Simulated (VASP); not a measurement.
# WSe2 (P6_3/mmc) in VASP: further runs, part 2 of 2

VASP 6.6.1. The steps go on from the part before.

## Step 3: Single point, r2SCAN

This run uses another cell than the first one, of 21.76 Å³/atom.

File POSCAR:

```
WSe2
1.0
    3.3152446986      0.0000000000      0.0000000000
   -1.6576223493      2.8710861288      0.0000000000
    0.0000000000      0.0000000000     13.7138032928
W Se
2 4
Direct
    0.3333333333      0.6666666667      0.2500000000
    0.6666666667      0.3333333333      0.7500000000
    0.3333333333      0.6666666667      0.6288435423
    0.6666666667      0.3333333333      0.1288435423
    0.3333333333      0.6666666667      0.8711564577
    0.6666666667      0.3333333333      0.3711564577
```

File INCAR.step1:

```
  ALGO = Normal
  EDIFF = 1E-5
  ENCUT = 550
  GGA = PE
  GGA_COMPAT = False
  ISMEAR = 0
  LASPH = True
  LCHARG = False
  LREAL = False
  LWAVE = True
  NBANDS = 35
  NELM = 120
  PREC = Accurate
  SIGMA = 0.01
```

File INCAR.step2:

```
  ALGO = Normal
  EDIFF = 1E-6
  ENCUT = 550
  GGA_COMPAT = False
  ISIF = 2
  ISMEAR = 0
  ISTART = 1
  LASPH = True
  LCHARG = True
  LELF = True
  LMIXTAU = True
  LREAL = False
  LVHAR = True
  LWAVE = False
  METAGGA = R2SCAN
  NBANDS = 35
  NELM = 120
  PREC = Accurate
  SIGMA = 0.01
```

File KPOINTS:

```
k-points
0
Gamma
  6 6 2
```

Potentials or basis: VASP PAW PBE potentials, release 64 (W_sv, Se).

Launch:

```bash
$ cat potpaw_PBE.64/W_sv/POTCAR potpaw_PBE.64/Se/POTCAR > POTCAR
$ cp INCAR.step1 INCAR
$ mpirun -np 1 vasp_std > vasp.out
$ cp INCAR.step2 INCAR
$ mpirun -np 1 vasp_std > vasp.out
```

OUTCAR:

```text
EDIFF = 1E-6
   ENCUT = 550
   ISIF = 2
   ISMEAR = 0
   ISTART = 1
   LASPH = True
   LREAL = False
   METAGGA = R2SCAN
   NELM = 120
   PREC = Accurate

 ion  position               nearest neighbor table
   1  0.333  0.667  0.250-   4 2.53   6 2.53   4 2.53   6 2.53   4 2.53   6 2.53
   2  0.667  0.333  0.750-   3 2.53   5 2.53   3 2.53   5 2.53   3 2.53   5 2.53
   3  0.333  0.667  0.629-   2 2.53   2 2.53   2 2.53
   4  0.667  0.333  0.129-   1 2.53   1 2.53   1 2.53
   5  0.333  0.667  0.871-   2 2.53   2 2.53   2 2.53
   6  0.667  0.333  0.371-   1 2.53   1 2.53   1 2.53

  LATTYP: Found a hexagonal cell.
 ALAT       =     3.3152446986
 C/A-ratio  =     4.1365885597

  Lattice vectors:

 A1 = (   3.3152446986,   0.0000000000,   0.0000000000)
 A2 = (  -1.6576223493,   2.8710861288,   0.0000000000)
 A3 = (   0.0000000000,   0.0000000000,  13.7138032928)

Analysis of symmetry for initial positions (statically):
=====================================================================
 Subroutine PRICEL returns:
 Original cell was already a primitive cell.

 Routine SETGRP: Setting up the symmetry group for a
 hexagonal supercell.

 Subroutine GETGRP returns: Found 24 space group operations
 (whereof 12 operations were pure point group operations)
 out of a pool of 24 trial point group operations.

The static configuration has the point symmetry D_3d.
 The point group associated with its full space group is D_6h.

Analysis of symmetry for dynamics (positions and initial velocities):
=====================================================================
 Subroutine PRICEL returns:
 Original cell was already a primitive cell.

 Routine SETGRP: Setting up the symmetry group for a
 hexagonal supercell.

[... 120 lines left out ...]
   IMIX   =      4    mixing-type and parameters
     AMIX     =   0.40;   BMIX     =  1.00
     AMIX_MAG =   1.60;   BMIX_MAG =  1.00
  volume/ion in A,a.u.               =      21.76       146.81
  Fermi-wavevector in a.u.,A,eV,Ry     =   1.204581  2.276328 19.742265  1.451016
  Thomas-Fermi vector in A             =   2.340302
   LORBIT       =      0    0 simple, 1 ext, 2 COOP (PROOUT), +10 PAW based schemes
   METAGGA = R2SCAN    functional components
   LHFCALC =     F    Hartree Fock is set to
   AEXX    =    0.0000 exact exchange contribution
   IVDW    =     0    specifies the selected vdW correction
   LEPSILON=     F    determine dielectric tensor
   LRPA    =     F    only Hartree local field effects (RPA)
 non-spin polarized calculation
 Gauss-broadening in eV      SIGMA  =   0.01
  energy-cutoff  :      550.00
  volume of cell :      130.53
 maximum number of plane-waves:      3846
 NGX is ok and might be reduce to    28

 number of electron      51.9999998 magnetization

 Free energy of the ion-electron system (eV)
  ---------------------------------------------------
  ext. energy  EPLUGINS =         0.00000000
  ---------------------------------------------------
  free energy    TOTEN  =      -163.59009970 eV

  energy without entropy =     -163.59009970  energy(sigma->0) =     -163.59009970

 E-fermi :   5.2937     XC(G=0): -10.9034

 val. band max:        5.2089610255   @ k =   0.0000   0.0000   0.0000
 cond. band min:       6.5510100638   @ k =   0.1667   0.1667   0.0000
 fundamental gap:      1.3420490383
 Fermi energy:         5.2936690699

 k-point     1 :       0.0000    0.0000    0.0000
  band No.  band energies     occupation
      1     -71.0169      2.00000
      2     -71.0169      2.00000
      3     -34.5977      2.00000
      4     -34.5977      2.00000
      5     -34.4916      2.00000
      6     -34.4916      2.00000
[... 521 lines left out ...]
     34      10.0219      0.00000
     35      11.5954      0.00000

------------------------ aborting loop because EDIFF is reached ----------------------------------------

  FORCE on cell =-STRESS in cart. coord.  units (eV):
  Direction    XX          YY          ZZ          XY          YZ          ZX
  --------------------------------------------------------------------------------------
  -------------------------------------------------------------------------------------
  Total        0.2415345      0.2415345      0.3096879      0.0000000      0.0000000      0.0000000
  in kB        2.9646265      2.9646265      3.8011503      0.0000000      0.0000000      0.0000000
  external PRESSURE =       3.2434678 kB  Pullay stress =       0.0000000 kB

 VOLUME and BASIS-vectors are now :
 -----------------------------------------------------------------------------
  energy-cutoff  :      550.00
  volume of cell :      130.53
      direct lattice vectors                 reciprocal lattice vectors
     3.315244699  0.000000000  0.000000000     0.301636860  0.174150122  0.000000000
    -1.657622349  2.871086129  0.000000000     0.000000000  0.348300244  0.000000000
     0.000000000  0.000000000 13.713803293     0.000000000  0.000000000  0.072919232

 POSITION                                       TOTAL-FORCE (eV/Angst)
 -----------------------------------------------------------------------------------
     -0.00000      1.91406      3.42845         0.000000     -0.000000      0.000000
      1.65762      0.95703     10.28535        -0.000000     -0.000000      0.000000
     -0.00000      1.91406      8.62384         0.000000      0.000000     -0.049191
      1.65762      0.95703      1.76693        -0.000000      0.000000     -0.049191
     -0.00000      1.91406     11.94687         0.000000      0.000000      0.049191
      1.65762      0.95703      5.08997        -0.000000     -0.000000      0.049191
 -----------------------------------------------------------------------------------
    total drift:                                0.000000     -0.000000      0.000000

  FREE ENERGIE OF THE ION-ELECTRON SYSTEM (eV)
  ---------------------------------------------------
  free  energy   TOTEN  =      -163.5900997011 eV

  energy  without entropy=     -163.5900997011  energy(sigma->0) =     -163.59009970
```

OSZICAR.step1:

```text
N       E                     dE             d eps       ncg     rms          rms(c)
DAV:   1     0.512998291501E+03    0.51300E+03   -0.28471E+04  1092   0.149E+03
DAV:   2    -0.125745436829E+02   -0.52557E+03   -0.50551E+03  1147   0.391E+02
DAV:   3    -0.444349429483E+02   -0.31860E+02   -0.31331E+02  1205   0.909E+01
DAV:   4    -0.451659285091E+02   -0.73099E+00   -0.72701E+00  1210   0.141E+01
DAV:   5    -0.451764092209E+02   -0.10481E-01   -0.10472E-01  1169   0.184E+00    0.294E+01
DAV:   6    -0.436080588921E+02    0.15684E+01   -0.61678E+00  1101   0.163E+01    0.103E+01
DAV:   7    -0.433767624049E+02    0.23130E+00   -0.27373E+00  1038   0.795E+00    0.558E+00
DAV:   8    -0.432128192688E+02    0.16394E+00   -0.34375E-01  1115   0.410E+00    0.121E+00
DAV:   9    -0.432152387173E+02   -0.24194E-02   -0.52636E-02  1185   0.112E+00    0.843E-01
DAV:  10    -0.432141910063E+02    0.10477E-02   -0.11614E-02  1072   0.721E-01    0.134E-01
DAV:  11    -0.432141857998E+02    0.52065E-05   -0.14727E-03  1089   0.241E-01    0.153E-01
DAV:  12    -0.432141671171E+02    0.18683E-04   -0.59365E-05  1025   0.485E-02    0.821E-02
DAV:  13    -0.432141958289E+02   -0.28712E-04   -0.44378E-05   961   0.367E-02    0.100E-02
DAV:  14    -0.432141976180E+02   -0.17891E-05   -0.51755E-06   693   0.137E-02
   1 F= -.43214198E+02 E0= -.43214198E+02  d E =-.206296E-76
```

Wall time 3.5 min (1 thread of Intel Xeon (Emerald Rapids), shared host); peak memory 0.34 GiB.

Results:

| Item | Value |
| --- | --- |
| Free energy | -163.5901 eV |
| Pressure | 0.3 GPa |
| Largest force | 0.049 eV/Å |
| Band gap on the k mesh | 1.34 eV (least direct gap 1.58 eV) |

Forces on the atoms (eV/Å):
```
W    0.000  0.000  0.000
W    0.000  0.000  0.000
Se   0.000  0.000 -0.049
Se   0.000  0.000 -0.049
Se   0.000  0.000  0.049
Se   0.000  0.000  0.049
```

Caveat: the PAW data sets were made with another functional, which shifts forces and pressure a little; spin-orbit coupling is left out, which moves the levels of the heavy elements.

## Step 4: Single point, r2SCAN

This run uses another cell than the first one, of 21.76 Å³/atom.

POSCAR is that of step 3.

File INCAR.step1:

```
SYSTEM = WSe2
PREC = Accurate
ENCUT = 550
ISMEAR = 0
SIGMA = 0.01
LREAL = .FALSE.
LASPH = .TRUE.
NELM = 120
NBANDS = 35
GGA = PE
ALGO = Normal
EDIFF = 1E-5
LWAVE = .TRUE.
LCHARG = .FALSE.
GGA_COMPAT = .FALSE.
```

File INCAR.step2:

```
SYSTEM = WSe2
PREC = Accurate
ENCUT = 550
EDIFF = 1E-6
ISMEAR = 0
SIGMA = 0.01
LREAL = .FALSE.
LASPH = .TRUE.
NELM = 120
ALGO = Normal
ISIF = 2
LWAVE = .FALSE.
LCHARG = .FALSE.
METAGGA = R2SCAN
LMIXTAU = .TRUE.
NBANDS = 35
ISTART = 1
GGA_COMPAT = .FALSE.
```

File KPOINTS:

```
regular mesh
0
G
  6 6 2
  0 0 0
```

Launch:

```bash
$ cat potpaw_PBE.64/W_sv/POTCAR potpaw_PBE.64/Se/POTCAR > POTCAR
$ cp INCAR.step1 INCAR
$ mpirun -np 1 vasp_std > vasp.out
$ cp INCAR.step2 INCAR
$ mpirun -np 1 vasp_std > vasp.out
```

It took 3.7 min on 1 thread of Intel Xeon (Emerald Rapids), shared host; peak memory 0.34 GiB.

It converged, with:

| Item | Value |
| --- | --- |
| Free energy | -163.5901 eV |
| Pressure | 0.3 GPa |
| Largest force | 0.049 eV/Å |
| Band gap on the k mesh | 1.34 eV (least direct gap 1.58 eV) |

Forces on the atoms (eV/Å):
```
W    0.000  0.000  0.000
W    0.000  0.000  0.000
Se   0.000  0.000 -0.049
Se   0.000  0.000 -0.049
Se   0.000  0.000  0.049
Se   0.000  0.000  0.049
```

Stress tensor (GPa, compression positive):
```
0.30 0.00 0.00
0.00 0.30 0.00
0.00 0.00 0.38
```

Levels at points of the mesh, in eV from the valence-band top:
```tsv
k point	band 24	band 25	band 26	band 27	band 28	band 29
(0.00, 0.00, 0.00)	-1.50	-0.84	0.00	2.84	2.84	2.87
(0.50, 0.00, 0.00)	-1.30	-1.28	-1.22	2.27	2.29	2.57
(0.00, 0.00, 0.50)	-1.61	-0.24	-0.24	2.85	2.85	2.85
(0.50, 0.00, 0.50)	-1.33	-1.26	-1.26	2.28	2.28	2.67
```

Caveat: the PAW data sets were made with another functional, which shifts forces and pressure a little; spin-orbit coupling is left out, which moves the levels of the heavy elements.

## Step 5: Against experiment

Step 3. A measured gap of WSe2 is 1.3 eV (indirect; “Time-resolved XUV ARPES with tunable 24–33 eV laser pulses at 30 meV resolution”, 2019, pmc:6684652); the calculated 1.34 eV misses it by +0.04 eV. Spin-orbit coupling on Se, W is left out. The value is that of r2SCAN on a finite k mesh, which can miss the band edges, without temperature or zero-point motion.

Step 4. Measured gap of WSe2: 1.3 eV (indirect; “Time-resolved XUV ARPES with tunable 24–33 eV laser pulses at 30 meV resolution”, 2019, pmc:6684652). This calculation gives 1.34 eV (+0.04 eV). Spin-orbit coupling on Se, W is left out. The value is that of r2SCAN on a finite k mesh, which can miss the band edges, without temperature or zero-point motion.
